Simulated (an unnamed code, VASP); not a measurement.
Two plane-wave programs on TiSe2

POSCAR

```
TiSe2
1.0
    3.5565669337      0.0000000000      0.0000000000
   -1.7782834669      3.0800773149      0.0000000000
    0.0000000000      0.0000000000      6.3476258600
Ti Se
1 2
Direct
    0.0000000000      0.0000000000      0.0000000000
    0.3333333300      0.6666666700      0.2399278400
    0.6666666700      0.3333333300      0.7600721600
```

Contents of INCAR.step1:

```
SYSTEM = TiSe2
ALGO = Normal
EDIFF = 1E-5
EDIFFG = -0.005
ENCUT = 550
GGA = PE
GGA_COMPAT = .FALSE.
IBRION = 2
ISIF = 3
ISMEAR = 0
KPAR = 4
LASPH = .TRUE.
LCHARG = .FALSE.
LREAL = .FALSE.
LWAVE = .TRUE.
NELM = 120
NELMIN = 4
NSW = 100
PREC = Accurate
SIGMA = 0.1
```

Contents of INCAR.step2:

```
SYSTEM = TiSe2
ALGO = Normal
EDIFF = 1E-7
EDIFFG = -0.01
ENCUT = 550
GGA_COMPAT = .FALSE.
IBRION = 2
ISIF = 3
ISMEAR = 0
ISTART = 1
KPAR = 4
LASPH = .TRUE.
LCHARG = .FALSE.
LMIXTAU = .TRUE.
LREAL = .FALSE.
LWAVE = .FALSE.
METAGGA = R2SCAN
NELM = 120
NELMIN = 4
NSW = 100
PREC = Accurate
SIGMA = 0.1
```

KPOINTS

```
k-points
0
G
  18 18 8
  0 0 0
```

Input for the unnamed code:

```yaml
crystal:
  lattice:
    - [3.5565669337, 0.0, 0.0]
    - [-1.7782834669, 3.0800773149, 0.0]
    - [0.0, 0.0, 6.34762586]
  atoms:
    - { symbol: Ti, position: [0.0, 0.0, 0.0] }
    - { symbol: Se, position: [0.33333333, 0.66666667, 0.23992784] }
    - { symbol: Se, position: [0.66666667, 0.33333333, 0.76007216] }
basis:
  ecutwfc: 500
kpoints:
  mp_grid: { grid: [18, 18, 8] }
hamiltonian:
  xc: r2scan
scf:
  occupations: { method: gaussian, width: 0.1 }
output:
  forces: true
  stress: true
  eigenvalues: true
relax:
  adjacent_minimum: "off"
  f_tol: 0.01
  max_steps: 80
  cell: { stress_tol: 0.05 }
```

Alike in both runs: task relaxation of cell and atoms; functional r2SCAN; k mesh 18 × 18 × 8; occupations gaussian, width 0.1 eV; no spin polarisation.

|  | VASP | unnamed code |
| --- | --- | --- |
| version | VASP 6.6.1 | unnamed code |
| potentials or method | VASP PAW PBE potentials, release 64 (Ti_sv, Se) | scalar-relativistic, plane waves, PAW |
| plane-wave cutoff (eV) | 550 | 500 |
| valence electrons in the cell | 24 | 44 |

The unnamed code gave:

| Quantity | Value |
| --- | --- |
| gap on the k mesh at the Fermi level, each at its own relaxed structure (eV) | none |
| relaxed volume (Å³/atom) | 23.16 |
| relaxed length of the cell vector where the two differ most in proportion (Å) | 3.562 |

Problem. What did VASP give for the same quantities?

Solution. gap on the k mesh at the Fermi level, each at its own relaxed structure (eV): none; relaxed volume (Å³/atom): 23.23; relaxed length of the cell vector where the two differ most in proportion (Å): 3.566.

VASP's potentials were made for PBE, not for r2SCAN. A gap of «none» marks a metal or a gap that the smearing closes. VASP's potentials hold 24 valence electrons a cell and the unnamed code's 44, so a difference there can come from the potentials and not from the codes.

Cost of the runs:

- unnamed code: 288 s of wall time on 1 thread of an Arm Neoverse V1, started by `dft run input.yaml --threads 1 --pin off --max-ram 2560MiB --backend cpu --events-out ev --progress --plain --runs-dir out`.

Each time is that of a single run on a host shared with other jobs, which can slow it. The unnamed code's time covers its whole relaxation, of 5 steps. The unnamed code was a development build. These times show the scale of the cost.
